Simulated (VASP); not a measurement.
Pb: single point with PBEsol

Crystal: Pb.

```xyz
1
Lattice="0.0000 2.2308 2.2308 2.2308 0.0000 2.2308 2.2308 2.2308 0.0000" Properties=species:S:1:pos:R:3 pbc="T T T"
Pb    0.0000    0.0000    0.0000
```

```
Program             : VASP 6.6.1
Task                : single point
Functional          : PBEsol
Potentials or basis : VASP PAW PBE potentials, release 64 (Pb_d)
Cutoff              : 500 eV
k mesh              : 15 × 15 × 15
Occupations         : gaussian, width 0.1 eV
Spin                : no spin polarisation
```

The pressure is 29.9 GPa and the band gap on the k mesh is zero (bands 7 and 8 overlap by 11.97 eV).

Levels at points of the mesh, in eV from the Fermi level:
| k point | band 3 | band 4 | band 5 | band 6 | band 7 | band 8 | band 9 | band 10 | band 11 | band 12 |
| --- | --- | --- | --- | --- | --- | --- | --- | --- | --- | --- |
| (0.00, 0.00, 0.00) | -17.73 | -17.38 | -17.38 | -14.64 | 9.42 | 9.68 | 9.68 | 9.68 | 14.87 | 14.87 |

Wall time 17 s on 1 thread of Intel Xeon 8481C, with other jobs on the host, peak memory 0.16 GiB.

Caveat: the cell stands under pressure; the PAW data sets were made with another functional, which shifts forces and pressure a little; spin-orbit coupling is left out, which moves the levels of the heavy elements.
